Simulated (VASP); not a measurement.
# PtBr (Fm-3m) in VASP: further runs

Runs on PtBr. Level: PBE. Tasks: single point, relaxation of cell and atoms.

Program: VASP 6.6.1. These are calculated values, not measurements. Logs are shortened: lines on timing, memory, paths and dates and some standing lists are left out, and cuts for length are marked.

## 1. The cell of the first run

It takes space group Fm-3m (No. 225, cubic). The conventional cell has a = 5.982 Å, b = 5.982 Å, c = 5.982 Å, α = 90.00°, β = 90.00°, γ = 90.00°. Pt (site symmetry m-3m) has 6 Br at 2.99 Å within 3.9 Å. Within 3.9 Å of Br (site symmetry m-3m) lie 6 Pt at 2.99 Å.

The cell was generated, and may not be a known phase.

## 2. Single point, PBE, collinear spin

File INCAR:

```
SYSTEM = PtBr
  PREC = Accurate
  ENCUT = 500
  EDIFF = 1E-6
  ISMEAR = 0
  SIGMA = 0.1
  LREAL = .FALSE.
  LASPH = .TRUE.
  NELM = 200
  ALGO = Normal
  ISIF = 2
  LWAVE = .FALSE.
  LCHARG = .TRUE.
  ISPIN = 2
  MAGMOM = 1 0
  LORBIT = 11
  LMAXMIX = 4
  GGA = PE
  LELF = .TRUE.
  LVHAR = .TRUE.
  NBANDS = 20
  GGA_COMPAT = .FALSE.
```

File KPOINTS:

```
regular mesh
0
G
  6 6 6
  0 0 0
```

File POSCAR:

```
PtBr
1.0
    0.0000000000      2.9912273200      2.9912273200
    2.9912273200      0.0000000000      2.9912273200
    2.9912273200      2.9912273200      0.0000000000
Pt Br
1 1
Direct
    0.0000000000      0.0000000000      0.0000000000
    0.5000000000      0.5000000000      0.5000000000
```

Potentials or basis: VASP PAW PBE potentials, release 64 (Pt, Br).

The run is started by

```
cat potpaw_PBE.64/Pt/POTCAR potpaw_PBE.64/Br/POTCAR > POTCAR
mpirun -np 1 vasp_std > vasp.out
```

OUTCAR:

```text
SYSTEM = PtBr
   PREC = Accurate
   ENCUT = 500
   EDIFF = 1E-6
   ISMEAR = 0
   LREAL = .FALSE.
   LASPH = .TRUE.
   NELM = 200
   ISIF = 2
   ISPIN = 2
   LORBIT = 11
   GGA = PE

 ion  position               nearest neighbor table
   1  0.000  0.000  0.000-   2 2.99   2 2.99   2 2.99   2 2.99   2 2.99   2 2.99
   2  0.500  0.500  0.500-   1 2.99   1 2.99   1 2.99   1 2.99   1 2.99   1 2.99

  LATTYP: Found a face centered cubic cell.
 ALAT       =     5.9824546400

  Lattice vectors:

 A1 = (   0.0000000000,   2.9912273200,   2.9912273200)
 A2 = (   2.9912273200,   0.0000000000,   2.9912273200)
 A3 = (   2.9912273200,   2.9912273200,   0.0000000000)

Analysis of symmetry for initial positions (statically):
=====================================================================
 Subroutine PRICEL returns:
 Original cell was already a primitive cell.

 Routine SETGRP: Setting up the symmetry group for a
 face centered cubic supercell.

 Subroutine GETGRP returns: Found 48 space group operations
 (whereof 48 operations were pure point group operations)
 out of a pool of 48 trial point group operations.

The static configuration has the point symmetry O_h .

Analysis of symmetry for dynamics (positions and initial velocities):
=====================================================================
 Subroutine PRICEL returns:
 Original cell was already a primitive cell.

 Routine SETGRP: Setting up the symmetry group for a
 face centered cubic supercell.

 Subroutine GETGRP returns: Found 48 space group operations
 (whereof 48 operations were pure point group operations)
 out of a pool of 48 trial point group operations.

The dynamic configuration has the point symmetry O_h .

Analysis of structural, dynamic, and magnetic symmetry:
=====================================================================
 Subroutine PRICEL returns:
 Original cell was already a primitive cell.

 Routine SETGRP: Setting up the symmetry group for a
 face centered cubic supercell.

 Subroutine GETGRP returns: Found 48 space group operations
 (whereof 48 operations were pure point group operations)
 out of a pool of 48 trial point group operations.

The overall configuration has the point symmetry O_h .

 Subroutine INISYM returns: Found 48 space group operations
 (whereof 48 operations are pure point group operations),
 and found     1 'primitive' translations

----------------------------------------------------------------------------------------

                                     Primitive cell

  volume of cell :      53.5277

  direct lattice vectors                    reciprocal lattice vectors
     0.000000000  2.991227320  2.991227320    -0.167155467  0.167155467  0.167155467
     2.991227320  0.000000000  2.991227320     0.167155467 -0.167155467  0.167155467
     2.991227320  2.991227320  0.000000000     0.167155467  0.167155467 -0.167155467

  length of vectors
     4.230234244  4.230234244  4.230234244     0.289521762  0.289521762  0.289521762

  position of ions in fractional coordinates (direct lattice)
     0.000000000  0.000000000  0.000000000
     0.500000000  0.500000000  0.500000000

  ion indices of the primitive-cell ions
   primitive index   ion index
                 1           1
                 2           2

----------------------------------------------------------------------------------------

 KPOINTS: regular mesh

Automatic generation of k-mesh.
 Grid dimensions read from file:
 generate k-points for:    6    6    6

 Generating k-lattice:

  Cartesian coordinates                     Fractional coordinates (reciprocal lattice)
    -0.027859245  0.027859245  0.027859245     0.166666667  0.000000000  0.000000000
     0.027859245 -0.027859245  0.027859245     0.000000000  0.166666667  0.000000000
     0.027859245  0.027859245 -0.027859245     0.000000000  0.000000000  0.166666667

  Length of vectors
     0.048253627  0.048253627  0.048253627

  Shift w.r.t. Gamma in fractional coordinates (k-lattice)
     0.000000000  0.000000000  0.000000000

 Subroutine IBZKPT returns following result:
 ===========================================

 Found     16 irreducible k-points:

 Following reciprocal coordinates:
            Coordinates               Weight
  0.000000  0.000000  0.000000      1.000000
  0.166667  0.000000  0.000000      8.000000
  0.333333  0.000000  0.000000      8.000000
  0.500000  0.000000  0.000000      4.000000
  0.166667  0.166667  0.000000      6.000000
  0.333333  0.166667  0.000000     24.000000
[... 8 lines left out ...]
 -0.333333  0.333333  0.166667     24.000000
 -0.333333  0.500000  0.166667     12.000000
   k-points           NKPTS =     16   k-points in BZ     NKDIM =     16   number of bands    NBANDS=     20
   number of dos      NEDOS =    301   number of ions     NIONS =      2
   total plane-waves  NPLWV =  32768
   dimension x,y,z NGX =    32 NGY =   32 NGZ =   32
   dimension x,y,z NGXF=    64 NGYF=   64 NGZF=   64
   ions per type =               1   1
   NGX,Y,Z   is equivalent  to a cutoff of  12.58, 12.58, 12.58 a.u.
   NGXF,Y,Z  is equivalent  to a cutoff of  25.15, 25.15, 25.15 a.u.
 SYSTEM =  PtBr
   PREC   = accura    normal or accurate (medium, high low for compatibility)
   ISTART =      0    job   : 0-new  1-cont  2-samecut
   ICHARG =      2    charge: 1-file 2-atom 10-const
   ISPIN  =      2    spin polarized calculation?
   LNONCOLLINEAR =      F non collinear calculations
   LSORBIT =      F    spin-orbit coupling
   LASPH  =      T    aspherical Exc in radial PAW
   ENCUT  =  500.0 eV  36.75 Ry    6.06 a.u.   7.71  7.71  7.71*2*pi/ulx,y,z
   NELM   =    200;   NELMIN=  2; NELMDL= -5     # of ELM steps
   EDIFF  = 0.1E-05   stopping-criterion for ELM
   LREAL  =      F    real-space projection
[... 7 lines left out ...]
   TEBEG  =    0.0;   TEEND  =   0.0 temperature during run
   PSTRESS=    0.0 pullay stress
   NELECT =      17.0000    total number of electrons
   NUPDOWN=      -1.0000    fix difference up-down
   EMIN   =  10.00;   EMAX   =-10.00  energy-range for DOS
   EFERMI =   0.00;   METHOD = LEGACY
   ISMEAR =     0;   SIGMA  =   0.10  broadening in eV -4-tet -1-fermi 0-gaus
   EFERMI_NEDOS =   21; number of points for ismear=-14 and -15
   IALGO  =     38    algorithm
   IMIX   =      4    mixing-type and parameters
     AMIX     =   0.40;   BMIX     =  1.00
     AMIX_MAG =   1.60;   BMIX_MAG =  1.00
  volume/ion in A,a.u.               =      26.76       180.61
  Fermi-wavevector in a.u.,A,eV,Ry     =   1.116945  2.110720 16.974162  1.247566
  Thomas-Fermi vector in A             =   2.253563
   LORBIT       =     11    0 simple, 1 ext, 2 COOP (PROOUT), +10 PAW based schemes
   GGA     = PE    functional components
   LHFCALC =     F    Hartree Fock is set to
   AEXX    =    0.0000 exact exchange contribution
   IVDW    =     0    specifies the selected vdW correction
   LEPSILON=     F    determine dielectric tensor
   LRPA    =     F    only Hartree local field effects (RPA)
 spin polarized calculation
 Gauss-broadening in eV      SIGMA  =   0.10
  energy-cutoff  :      500.00
  volume of cell :       53.53
 maximum number of plane-waves:      1380
   NGX = 15   NGY = 15   NGZ = 15

 number of electron      17.0000004 magnetization       0.2804603

 Free energy of the ion-electron system (eV)
  ---------------------------------------------------
  ext. energy  EPLUGINS =         0.00000000
  ---------------------------------------------------
  free energy    TOTEN  =        -5.96172694 eV

  energy without entropy =       -5.94839902  energy(sigma->0) =       -5.95506298

 E-fermi :   3.2457     XC(G=0):  -9.5690

 val. band max:        3.2096434849   @ k =   0.5000   0.1667   0.0000
 cond. band min:       3.2619143010   @ k =   0.5000   0.1667   0.0000
 fundamental gap:      0.0522708161
 Fermi energy:         3.2456925936

 spin component 1

 k-point     1 :       0.0000    0.0000    0.0000
  band No.  band energies     occupation
      1     -12.5593      1.00000
      2       0.4091      1.00000
      3       0.4091      1.00000
      4       0.4091      1.00000
      5       1.6183      1.00000
      6       1.6183      1.00000
[... 12 lines left out ...]
     19      16.1443      0.00000
     20      17.9726      0.00000

 k-point     2 :       0.1667    0.0000    0.0000
  band No.  band energies     occupation
      1     -12.4847      1.00000
      2      -0.7334      1.00000
      3      -0.1226      1.00000
      4      -0.1226      1.00000
      5       1.8381      1.00000
      6       1.8381      1.00000
[... 12 lines left out ...]
     19      18.1331      0.00000
     20      19.9526      0.00000

 k-point     3 :       0.3333    0.0000    0.0000
  band No.  band energies     occupation
      1     -12.3282      1.00000
      2      -1.9358      1.00000
      3      -0.6997      1.00000
      4      -0.6997      1.00000
      5       2.0718      1.00000
      6       2.0718      1.00000
[... 12 lines left out ...]
     19      20.5800      0.00000
     20      20.5800      0.00000

 k-point     4 :       0.5000    0.0000    0.0000
  band No.  band energies     occupation
      1     -12.2459      1.00000
      2      -2.3887      1.00000
      3      -0.9096      1.00000
      4      -0.9096      1.00000
      5       2.1967      1.00000
      6       2.1967      1.00000
[... 242 lines left out ...]
     19      20.1101      0.00000
     20      20.5235      0.00000

 k-point    15 :      -0.3333    0.3333    0.1667
  band No.  band energies     occupation
      1     -12.2216      1.00000
      2      -1.6871      1.00000
      3      -0.9570      1.00000
      4      -0.8516      1.00000
      5       2.0373      1.00000
      6       2.1163      1.00000
[... 12 lines left out ...]
     19      20.1929      0.00000
     20      21.7544      0.00000

 k-point    16 :      -0.3333    0.5000    0.1667
  band No.  band energies     occupation
      1     -12.2198      1.00000
      2      -1.1818      1.00000
      3      -1.0627      1.00000
      4      -0.6950      1.00000
      5       1.8339      1.00000
      6       2.0740      1.00000
[... 12 lines left out ...]
     19      20.5814      0.00000
     20      20.8650      0.00000
 Fermi energy:         3.2456925936

 spin component 2

 k-point     1 :       0.0000    0.0000    0.0000
  band No.  band energies     occupation
      1     -12.5050      1.00000
      2       0.4623      1.00000
      3       0.4623      1.00000
      4       0.4623      1.00000
      5       1.8171      1.00000
      6       1.8172      1.00000
[... 12 lines left out ...]
     19      16.2045      0.00000
     20      18.0361      0.00000

 k-point     2 :       0.1667    0.0000    0.0000
  band No.  band energies     occupation
      1     -12.4301      1.00000
      2      -0.6833      1.00000
      3      -0.0401      1.00000
      4      -0.0401      1.00000
      5       1.9274      1.00000
      6       1.9274      1.00000
[... 12 lines left out ...]
     19      18.1804      0.00000
     20      20.0155      0.00000

 k-point     3 :       0.3333    0.0000    0.0000
  band No.  band energies     occupation
      1     -12.2731      1.00000
      2      -1.8882      1.00000
      3      -0.6077      1.00000
      4      -0.6077      1.00000
      5       2.1612      1.00000
      6       2.1612      1.00000
[... 12 lines left out ...]
     19      20.6131      0.00000
     20      20.6131      0.00000

 k-point     4 :       0.5000    0.0000    0.0000
  band No.  band energies     occupation
      1     -12.1904      1.00000
      2      -2.3421      1.00000
      3      -0.8160      1.00000
      4      -0.8160      1.00000
      5       2.2867      1.00000
      6       2.2868      1.00000
[... 245 lines left out ...]
 k-point    15 :      -0.3333    0.3333    0.1667
  band No.  band energies     occupation
      1     -12.1654      1.00000
      2      -1.6368      1.00000
      3      -0.8986      1.00000
      4      -0.7740      1.00000
      5       2.1478      1.00000
      6       2.1955      1.00000
[... 12 lines left out ...]
     19      20.2260      0.00000
     20      21.7930      0.00000

 k-point    16 :      -0.3333    0.5000    0.1667
  band No.  band energies     occupation
      1     -12.1632      1.00000
      2      -1.1378      1.00000
      3      -0.9935      1.00000
      4      -0.6477      1.00000
      5       1.9078      1.00000
      6       2.2899      1.00000
[... 12 lines left out ...]
     19      20.6235      0.00000
     20      20.9146      0.00000

------------------------ aborting loop because EDIFF is reached ----------------------------------------

  FORCE on cell =-STRESS in cart. coord.  units (eV):
  Direction    XX          YY          ZZ          XY          YZ          ZX
  --------------------------------------------------------------------------------------
  -------------------------------------------------------------------------------------
  Total       -3.7241834     -3.7241834     -3.7241834      0.0000000     -0.0000000      0.0000000
  in kB     -111.4713824   -111.4713824   -111.4713824      0.0000000     -0.0000000      0.0000000
  external PRESSURE =    -111.4713824 kB  Pullay stress =       0.0000000 kB

 VOLUME and BASIS-vectors are now :
 -----------------------------------------------------------------------------
  energy-cutoff  :      500.00
  volume of cell :       53.53
      direct lattice vectors                 reciprocal lattice vectors
     0.000000000  2.991227320  2.991227320    -0.167155467  0.167155467  0.167155467
     2.991227320  0.000000000  2.991227320     0.167155467 -0.167155467  0.167155467
     2.991227320  2.991227320  0.000000000     0.167155467  0.167155467 -0.167155467

 POSITION                                       TOTAL-FORCE (eV/Angst)
 -----------------------------------------------------------------------------------
      0.00000      0.00000      0.00000         0.000000      0.000000      0.000000
      2.99123      2.99123      2.99123         0.000000      0.000000      0.000000
 -----------------------------------------------------------------------------------
    total drift:                                0.000000     -0.000000     -0.000000

  FREE ENERGIE OF THE ION-ELECTRON SYSTEM (eV)
  ---------------------------------------------------
  free  energy   TOTEN  =        -5.9617269390 eV

  energy  without entropy=       -5.9483990168  energy(sigma->0) =       -5.95506298

 total charge

# of ion       s       p       d       tot
------------------------------------------
    1        0.384   0.135   8.228   8.746
    2        1.636   2.995   0.039   4.670
--------------------------------------------------
tot          2.020   3.130   8.267  13.417

 magnetization (x)

# of ion       s       p       d       tot
------------------------------------------
    1       -0.002   0.003   0.214   0.216
    2        0.003   0.047   0.000   0.051
--------------------------------------------------
tot          0.002   0.050   0.214   0.267
```

Wall time 26 s (1 thread of Intel Xeon (Emerald Rapids), shared host); peak memory 0.21 GiB.

What came out:

* Free energy: -5.9617 eV
* Pressure: -11.1 GPa
* Net moment: 0.28 μB per cell
* Site moments: Pt +0.22; Br +0.05 μB
* Valence electrons inside the program's atomic spheres: Pt 8.75; Br 4.67

Caveat: the cell stands under tension; a moment this small can come from the mesh or the smearing; spin-orbit coupling is left out, which moves the levels of the heavy elements.

(Continued in part 2 of 2.)
